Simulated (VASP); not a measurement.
# Ca7S8 (a cell with a defect) in VASP: further runs

The runs below take Ca7S8 (a cell with a defect) through single point, with PBEsol.

Program: VASP 6.6.1. These are calculated values, not measurements. Logs are shortened: lines on timing, memory, paths and dates and some standing lists are left out, and cuts for length are marked.

**1. The cell of the first run**

The cell holds a defect, 15 atoms: a = 7.968 Å, b = 7.968 Å, c = 7.968 Å, α = 60.00°, β = 60.00°, γ = 60.00°.

**2. Single point, PBEsol**

File INCAR:

```
SYSTEM = Ca7S8
ALGO     = Normal         ! electronic algorithm
EDIFF    = 1E-6           ! SCF threshold, eV
ENCUT    = 400            ! plane-wave cutoff, eV
GGA      = PS             ! functional
GGA_COMPAT= .False.      
ISIF     = 2              ! what is computed and relaxed
ISMEAR   = 0              ! smearing method
LASPH    = .True.         ! aspherical terms in the spheres
LCHARG   = .True.         ! write CHGCAR
LELF     = .True.         ! ELF
LREAL    = .False.        ! projectors in reciprocal space
LVHAR    = .True.       
LWAVE    = .False.        ! write WAVECAR
NBANDS   = 72             ! bands
NELECT   = 120.0        
NELM     = 120            ! most SCF steps
PREC     = Accurate       ! precision mode
SIGMA    = 0.05           ! smearing width, eV
```

File KPOINTS:

```
k-points
0
Gamma
  4 4 4
  0 0 0
```

File POSCAR:

```
Ca7S8
1.0
    0.0000000000      5.6343722939     -5.6343722939
    5.6343722939      5.6343722939      0.0000000000
    5.6343722939      0.0000000000     -5.6343722939
Ca S
7 8
Direct
    0.0000000000      0.4999999739      0.4999999739
    0.4999999739      0.0000000000      0.4999999739
    0.4999999739      0.4999999739      0.4999999739
    0.0000000000      0.0000000000      0.9999999478
    0.0000000000      0.4999999739      0.9999999478
    0.4999999739      0.0000000000      0.9999999478
    0.4999999739      0.4999999739      0.9999999478
    0.2548184474      0.7451815004      0.2451815265
    0.2548185361      0.2548185361      0.2451814378
    0.7499999609      0.7499999609      0.2499999870
    0.7451815004      0.2548184474      0.2451815265
    0.2548185361      0.7451814117      0.7548185101
    0.2499999870      0.2499999870      0.7499999609
    0.7451815004      0.7451815004      0.7548184213
    0.7451814117      0.2548185361      0.7548185101
```

Potentials or basis: VASP PAW PBE potentials, release 64 (Ca_sv, S).

Run with:

```sh
cat potpaw_PBE.64/Ca_sv/POTCAR potpaw_PBE.64/S/POTCAR > POTCAR
mpirun -np 1 vasp_std > vasp.out
```

OUTCAR:

```text
SYSTEM = Ca7S8
   EDIFF = 1E-6
   ENCUT = 400
   GGA = PS
   ISIF = 2
   ISMEAR = 0
   LASPH = .True.
   LREAL = .False.
   NELECT = 120.0
   NELM = 120
   PREC = Accurate

 ion  position               nearest neighbor table
   1  0.000  0.500  0.500-  13 2.82  10 2.82   8 2.82  14 2.82   9 2.82  15 2.82
   2  0.500  0.000  0.500-  13 2.82  10 2.82  11 2.82  14 2.82   9 2.82  12 2.82
   3  0.500  0.500  0.500-  13 2.82  10 2.82  11 2.82   8 2.82  12 2.82  15 2.82
   4  0.000  0.000  1.000-  13 2.82  10 2.82  11 2.82   8 2.82  12 2.82  15 2.82
   5  0.000  0.500  1.000-  13 2.82  10 2.82  12 2.82  11 2.82  14 2.82   9 2.82
   6  0.500  0.000  1.000-  13 2.82  10 2.82  15 2.82   8 2.82  14 2.82   9 2.82
   7  0.500  0.500  1.000-  12 2.76  15 2.76   9 2.76  14 2.76  11 2.76   8 2.76
   8  0.255  0.745  0.245-   7 2.76   1 2.82   3 2.82   4 2.82   6 2.82
   9  0.255  0.255  0.245-   7 2.76   2 2.82   1 2.82   6 2.82   5 2.82
  10  0.750  0.750  0.250-   3 2.82   2 2.82   1 2.82   5 2.82   6 2.82   4 2.82
  11  0.745  0.255  0.245-   7 2.76   2 2.82   3 2.82   4 2.82   5 2.82
  12  0.255  0.745  0.755-   7 2.76   5 2.82   3 2.82   4 2.82   2 2.82
  13  0.250  0.250  0.750-   3 2.82   5 2.82   6 2.82   2 2.82   1 2.82   4 2.82
  14  0.745  0.745  0.755-   7 2.76   2 2.82   1 2.82   6 2.82   5 2.82
  15  0.745  0.255  0.755-   7 2.76   6 2.82   3 2.82   4 2.82   1 2.82

  LATTYP: Found a face centered cubic cell.
 ALAT       =    11.2687445878

  Lattice vectors:

 A1 = (   0.0000000000,   5.6343722939,  -5.6343722939)
 A2 = (   5.6343722939,   5.6343722939,   0.0000000000)
 A3 = (   5.6343722939,   0.0000000000,  -5.6343722939)

Analysis of symmetry for initial positions (statically):
=====================================================================
 Subroutine PRICEL returns:
 Original cell was already a primitive cell.

 Routine SETGRP: Setting up the symmetry group for a
 face centered cubic supercell.

 Subroutine GETGRP returns: Found 48 space group operations
 (whereof  8 operations were pure point group operations)
 out of a pool of 48 trial point group operations.

The static configuration has the point symmetry D_2h.
 The point group associated with its full space group is O_h .

Analysis of symmetry for dynamics (positions and initial velocities):
=====================================================================
 Subroutine PRICEL returns:
 Original cell was already a primitive cell.

 Routine SETGRP: Setting up the symmetry group for a
 face centered cubic supercell.

 Subroutine GETGRP returns: Found 48 space group operations
 (whereof  8 operations were pure point group operations)
 out of a pool of 48 trial point group operations.

The dynamic configuration has the point symmetry D_2h.
 The point group associated with its full space group is O_h .

 Subroutine INISYM returns: Found 48 space group operations
 (whereof  8 operations are pure point group operations),
 and found     1 'primitive' translations

----------------------------------------------------------------------------------------

                                     Primitive cell

  volume of cell :     357.7393

  direct lattice vectors                    reciprocal lattice vectors
     0.000000000  5.634372294 -5.634372294    -0.088741030  0.088741030 -0.088741030
     5.634372294  5.634372294  0.000000000     0.088741030  0.088741030  0.088741030
     5.634372294  0.000000000 -5.634372294     0.088741030 -0.088741030 -0.088741030

  length of vectors
     7.968205713  7.968205713  7.968205713     0.153703972  0.153703972  0.153703972

  position of ions in fractional coordinates (direct lattice)
     0.000000000  0.499999974  0.499999974
     0.499999974  0.000000000  0.499999974
     0.499999974  0.499999974  0.499999974
     0.000000000  0.000000000  0.999999948
     0.000000000  0.499999974  0.999999948
     0.499999974  0.000000000  0.999999948
     0.499999974  0.499999974  0.999999948
     0.254818447  0.745181500  0.245181526
     0.254818536  0.254818536  0.245181438
     0.749999961  0.749999961  0.249999987
     0.745181500  0.254818447  0.245181526
     0.254818536  0.745181412  0.754818510
     0.249999987  0.249999987  0.749999961
     0.745181500  0.745181500  0.754818421
     0.745181412  0.254818536  0.754818510

  ion indices of the primitive-cell ions
   primitive index   ion index
                 1           1
                 2           2
                 3           3
                 4           4
                 5           5
                 6           6
                 7           7
                 8           8
                 9           9
                10          10
                11          11
                12          12
                13          13
                14          14
                15          15

----------------------------------------------------------------------------------------

 KPOINTS: k-points

Automatic generation of k-mesh.
 Grid dimensions read from file:
 generate k-points for:    4    4    4

 Generating k-lattice:

  Cartesian coordinates                     Fractional coordinates (reciprocal lattice)
    -0.022185257  0.022185257 -0.022185257     0.250000000  0.000000000  0.000000000
     0.022185257  0.022185257  0.022185257     0.000000000  0.250000000  0.000000000
     0.022185257 -0.022185257 -0.022185257     0.000000000  0.000000000  0.250000000

  Length of vectors
     0.038425993  0.038425993  0.038425993

  Shift w.r.t. Gamma in fractional coordinates (k-lattice)
     0.000000000  0.000000000  0.000000000

 Subroutine IBZKPT returns following result:
 ===========================================

 Found      8 irreducible k-points:

 Following reciprocal coordinates:
            Coordinates               Weight
  0.000000  0.000000  0.000000      1.000000
  0.250000  0.000000  0.000000      8.000000
  0.500000  0.000000  0.000000      4.000000
  0.250000  0.250000  0.000000      6.000000
  0.500000  0.250000  0.000000     24.000000
 -0.250000  0.250000  0.000000     12.000000
  0.500000  0.500000  0.000000      3.000000
 -0.250000  0.500000  0.250000      6.000000
   k-points           NKPTS =      8   k-points in BZ     NKDIM =      8   number of bands    NBANDS=     72
   number of dos      NEDOS =    301   number of ions     NIONS =     15
   total plane-waves  NPLWV = 157464
   dimension x,y,z NGX =    54 NGY =   54 NGZ =   54
   dimension x,y,z NGXF=   108 NGYF=  108 NGZF=  108
   ions per type =               7   8
   NGX,Y,Z   is equivalent  to a cutoff of  11.27, 11.27, 11.27 a.u.
   NGXF,Y,Z  is equivalent  to a cutoff of  22.53, 22.53, 22.53 a.u.
 SYSTEM =  Ca7S8
   PREC   = accura    normal or accurate (medium, high low for compatibility)
   ISTART =      0    job   : 0-new  1-cont  2-samecut
   ICHARG =      2    charge: 1-file 2-atom 10-const
   ISPIN  =      1    spin polarized calculation?
   LNONCOLLINEAR =      F non collinear calculations
   LSORBIT =      F    spin-orbit coupling
   LASPH  =      T    aspherical Exc in radial PAW
   ENCUT  =  400.0 eV  29.40 Ry    5.42 a.u.  12.99 12.99 12.99*2*pi/ulx,y,z
   NELM   =    120;   NELMIN=  2; NELMDL= -5     # of ELM steps
   EDIFF  = 0.1E-05   stopping-criterion for ELM
   LREAL  =      F    real-space projection
   EDIFFG = 0.1E-04   stopping-criterion for IOM
   NSW    =      0    number of steps for IOM
   IBRION =     -1    ionic relax: 0-MD 1-quasi-New 2-CG
   NFREE  =      0    steps in history (QN), initial steepest desc. (CG)
   ISIF   =      2    stress and relaxation
   ISYM   =      2    0-nonsym 1-usesym 2-fastsym
   POTIM  = 0.5000    time-step for ionic-motion
   TEBEG  =    0.0;   TEEND  =   0.0 temperature during run
   PSTRESS=    0.0 pullay stress
   NELECT =     120.0000    total number of electrons
   NUPDOWN=      -1.0000    fix difference up-down
   EMIN   =  10.00;   EMAX   =-10.00  energy-range for DOS
   EFERMI =   0.00;   METHOD = LEGACY
   ISMEAR =     0;   SIGMA  =   0.05  broadening in eV -4-tet -1-fermi 0-gaus
   EFERMI_NEDOS =   21; number of points for ismear=-14 and -15
   IALGO  =     38    algorithm
   IMIX   =      4    mixing-type and parameters
     AMIX     =   0.40;   BMIX     =  1.00
     AMIX_MAG =   1.60;   BMIX_MAG =  1.00
  volume/ion in A,a.u.               =      23.85       160.94
  Fermi-wavevector in a.u.,A,eV,Ry     =   1.137487  2.149538 17.604255  1.293876
  Thomas-Fermi vector in A             =   2.274192
   LORBIT       =      0    0 simple, 1 ext, 2 COOP (PROOUT), +10 PAW based schemes
   GGA     = PS    functional components
   LHFCALC =     F    Hartree Fock is set to
   AEXX    =    0.0000 exact exchange contribution
   IVDW    =     0    specifies the selected vdW correction
   LEPSILON=     F    determine dielectric tensor
   LRPA    =     F    only Hartree local field effects (RPA)
 non-spin polarized calculation
 Gauss-broadening in eV      SIGMA  =   0.05
  energy-cutoff  :      400.00
  volume of cell :      357.74
 maximum number of plane-waves:      6588
 NGX is ok and might be reduce to    54

 number of electron     120.0000022 magnetization

 Free energy of the ion-electron system (eV)
  ---------------------------------------------------
  ext. energy  EPLUGINS =         0.00000000
  ---------------------------------------------------
  free energy    TOTEN  =       -73.24618161 eV

  energy without entropy =      -73.24618161  energy(sigma->0) =      -73.24618161

 E-fermi :   2.8052     XC(G=0):  -9.4002

 val. band max:        2.5527631487   @ k =   0.0000   0.0000   0.0000
 cond. band min:       4.5672008023   @ k =   0.0000   0.0000   0.0000
 fundamental gap:      2.0144376536
 Fermi energy:         2.8051915410

 k-point     1 :       0.0000    0.0000    0.0000
  band No.  band energies     occupation
      1     -36.8737      2.00000
      2     -36.8640      2.00000
      3     -36.8640      2.00000
      4     -36.8640      2.00000
      5     -36.8596      2.00000
      6     -36.8596      2.00000
[... 64 lines left out ...]
     71       7.5952      0.00000
     72       7.5954      0.00000

 k-point     2 :       0.2500    0.0000    0.0000
  band No.  band energies     occupation
      1     -36.8722      2.00000
      2     -36.8655      2.00000
      3     -36.8634      2.00000
      4     -36.8634      2.00000
      5     -36.8603      2.00000
      6     -36.8603      2.00000
[... 442 lines left out ...]
 k-point     8 :      -0.2500    0.5000    0.2500
  band No.  band energies     occupation
      1     -36.8675      2.00000
      2     -36.8675      2.00000
      3     -36.8642      2.00000
      4     -36.8642      2.00000
      5     -36.8609      2.00000
      6     -36.8609      2.00000
[... 64 lines left out ...]
     71       7.3445      0.00000
     72       7.3925      0.00000

------------------------ aborting loop because EDIFF is reached ----------------------------------------

  FORCE on cell =-STRESS in cart. coord.  units (eV):
  Direction    XX          YY          ZZ          XY          YZ          ZX
  --------------------------------------------------------------------------------------
  -------------------------------------------------------------------------------------
  Total       12.4926141     12.4926141     12.4926141      0.0000000     -0.0000000     -0.0000000
  in kB       55.9496393     55.9496393     55.9496393      0.0000000     -0.0000000     -0.0000000
  external PRESSURE =      55.9496393 kB  Pullay stress =       0.0000000 kB

 VOLUME and BASIS-vectors are now :
 -----------------------------------------------------------------------------
  energy-cutoff  :      400.00
  volume of cell :      357.74
      direct lattice vectors                 reciprocal lattice vectors
     0.000000000  5.634372294 -5.634372294    -0.088741030  0.088741030 -0.088741030
     5.634372294  5.634372294  0.000000000     0.088741030  0.088741030  0.088741030
     5.634372294  0.000000000 -5.634372294     0.088741030 -0.088741030 -0.088741030

 POSITION                                       TOTAL-FORCE (eV/Angst)
 -----------------------------------------------------------------------------------
      5.63437      2.81719     -2.81719        -0.000000      0.000000     -0.000000
      2.81719      2.81719     -5.63437        -0.000000      0.000000     -0.000000
      5.63437      5.63437     -5.63437         0.000000      0.000000     -0.000000
      5.63437      0.00000     -5.63437         0.000000      0.000000     -0.000000
      8.45156      2.81719     -5.63437        -0.000000      0.000000     -0.000000
      5.63437      2.81719     -8.45156        -0.000000      0.000000     -0.000000
      8.45156      5.63437     -8.45156         0.000000      0.000000     -0.000000
      5.58007      5.63437     -2.81719         0.017081      0.000000     -0.000000
      2.81719      2.87148     -2.81719         0.000000     -0.017081     -0.000000
      5.63437      8.45156     -5.63437         0.000000      0.000000     -0.000000
      2.81719      5.63437     -5.58007         0.000000      0.000000     -0.017081
      8.45156      5.63437     -5.68867         0.000000      0.000000      0.017081
      5.63437      2.81719     -5.63437        -0.000000      0.000000      0.000000
      8.45156      8.39726     -8.45156         0.000000      0.017081     -0.000000
      5.68867      5.63437     -8.45156        -0.017081      0.000000     -0.000000
 -----------------------------------------------------------------------------------
    total drift:                               -0.000399      0.001615      0.000399

  FREE ENERGIE OF THE ION-ELECTRON SYSTEM (eV)
  ---------------------------------------------------
  free  energy   TOTEN  =       -73.2461816099 eV

  energy  without entropy=      -73.2461816099  energy(sigma->0) =      -73.24618161
```

It took 7.1 min on 1 thread of Oxide Virtual Turin-like, shared host; peak memory 0.38 GiB.

Results:

- Free energy: -73.2462 eV
- Largest force: 0.017 eV/Å

Forces on the atoms (eV/Å):
```
Ca   0.000  0.000  0.000
Ca   0.000  0.000  0.000
Ca   0.000  0.000  0.000
Ca   0.000  0.000  0.000
Ca   0.000  0.000  0.000
Ca   0.000  0.000  0.000
Ca   0.000  0.000  0.000
S    0.017  0.000  0.000
S    0.000 -0.017  0.000
S    0.000  0.000  0.000
S    0.000  0.000 -0.017
S    0.000  0.000  0.017
S    0.000  0.000  0.000
S    0.000  0.017  0.000
S   -0.017  0.000  0.000
```

Caveat: the cell carries a net charge on a neutralising background, which shifts energy and pressure; the cell is charged against a uniform background, so pressure and absolute levels hang on convention; the PAW data sets were made with another functional, which shifts forces and pressure a little.

**3. Single point, PBEsol**

File INCAR:

```
  PREC = Accurate
  ENCUT = 400
  EDIFF = 1E-6
  ISMEAR = 0
  SIGMA = 0.05
  LREAL = F
  LASPH = T
  NELM = 120
  ALGO = Normal
  ISIF = 2
  LWAVE = F
  LCHARG = F
  GGA = PS
  NELECT = 120.0
  NBANDS = 72
  GGA_COMPAT = F
```

File KPOINTS:

```
Automatic mesh
0
Gamma
  4 4 4
```

File POSCAR:

```
Ca7S8
1.0
    0.0000000000      5.6343722939     -5.6343722939
    5.6343722939      5.6343722939      0.0000000000
    5.6343722939      0.0000000000     -5.6343722939
Ca S
7 8
Direct
    0.0000000000      0.0000000000      0.4999999739
    0.4999999739      0.0000000000      0.4999999739
    0.4999999739      0.4999999739      0.4999999739
    0.0000000000      0.0000000000      0.9999999478
    0.0000000000      0.4999999739      0.9999999478
    0.4999999739      0.0000000000      0.9999999478
    0.4999999739      0.4999999739      0.9999999478
    0.2548185361      0.7548185101      0.2451814378
    0.2548184474      0.2451815265      0.2451815265
    0.7451815004      0.7548184213      0.2451815265
    0.7499999609      0.2499999870      0.2499999870
    0.2499999870      0.7499999609      0.7499999609
    0.2548185361      0.2451814378      0.7548185101
    0.7451814117      0.7548185101      0.7548185101
    0.7451815004      0.2451815265      0.7548184213
```

Potentials or basis: VASP PAW PBE potentials, release 64 (Ca_sv, S).

Run with:

```sh
cat potpaw_PBE.64/Ca_sv/POTCAR potpaw_PBE.64/S/POTCAR > POTCAR
mpirun -np 1 vasp_std > vasp.out
```

Wall time 6.1 min (1 thread of Oxide Virtual Turin-like, shared host); peak memory 0.4 GiB.

The run converged. Its results:

```yaml
Free_energy: -73.2462 eV
Largest_force: 0.017 eV/Å
```

Forces on the atoms (eV/Å):
```
Ca   0.000  0.000  0.000
Ca   0.000  0.000  0.000
Ca   0.000  0.000  0.000
Ca   0.000  0.000  0.000
Ca   0.000  0.000  0.000
Ca   0.000  0.000  0.000
Ca   0.000  0.000  0.000
S    0.000 -0.017  0.000
S    0.017  0.000  0.000
S    0.000  0.000 -0.017
S    0.000  0.000  0.000
S    0.000  0.000  0.000
S    0.000  0.000  0.017
S   -0.017  0.000  0.000
S    0.000  0.017  0.000
```

Levels at points of the mesh, in eV from the Fermi level:
```
           k point  band 56  band 57  band 58  band 59  band 60  band 61  band 62  band 63  band 64  band 65
(0.00, 0.00, 0.00)    -0.87    -0.87    -0.24    -0.24    -0.24     1.77     1.77     1.77     3.69     3.81
(0.50, 0.00, 0.00)    -1.37    -1.00    -1.00    -0.50    -0.50     3.11     3.12     3.16     3.16     3.29
(0.50, 0.50, 0.00)    -1.06    -1.06    -0.78    -0.67    -0.67     2.17     3.10     4.15     4.15     4.34
```

Caveat: the cell carries a net charge on a neutralising background, which shifts energy and pressure; the cell is charged against a uniform background, so pressure and absolute levels hang on convention; the PAW data sets were made with another functional, which shifts forces and pressure a little.
